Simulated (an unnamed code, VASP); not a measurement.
## One calculation of MoSe, two programs

```
Mo Se
1.0
     0.00000    3.04377    3.04377
     3.04377    0.00000    3.04377
     3.04377    3.04377    0.00000
Mo Se
1 1
Direct
  0.00000 0.00000 0.00000
  0.25000 0.25000 0.25000
```

Alike in both runs: task single point; functional PBEsol; k mesh 14 × 14 × 14; occupations gaussian, width 0.1 eV; collinear spin.

|  | VASP | unnamed code |
| --- | --- | --- |
| version | VASP 6.6.1 | unnamed code |
| potentials or method | VASP PAW PBE potentials, release 64 (Mo_sv, Se) | scalar-relativistic, plane waves, PAW |
| plane-wave cutoff (eV) | 500 | 420 |
| valence electrons in the cell | 20 | 30 |

VASP gave:

```
gap on the k mesh at the Fermi level (eV)                     : none
pressure (GPa)                                                : -15.6
net moment per atom (μB)                                      : 0.72
size of the moment on the site where the two differ most (μB) : 1.27
```

What did the unnamed code give for the same quantities?

gap on the k mesh at the Fermi level (eV): none; pressure (GPa): -15.7; net moment per atom (μB): 0.72; size of the moment on the site where the two differ most (μB): 1.10.

VASP's potentials were made for PBE, not for PBEsol. Site moments also hang on the region over which each program counts them. A gap of «none» marks a metal or a gap that the smearing closes. VASP's potentials hold 20 valence electrons a cell and the unnamed code's 30, so a difference there can come from the potentials and not from the codes.

Time and hardware:

- unnamed code: 77 s of wall time on 1 thread of an Intel Xeon at 2.5 GHz (Skylake/Cascade Lake), started by `dft run input.yaml --threads 1 --pin off --max-ram 2560MiB --backend cpu --events-out ev --progress --plain --runs-dir out`.

Each run was timed once on a host shared with other jobs, which can slow it. A time includes anything else that the run computed. The unnamed code was a development build.
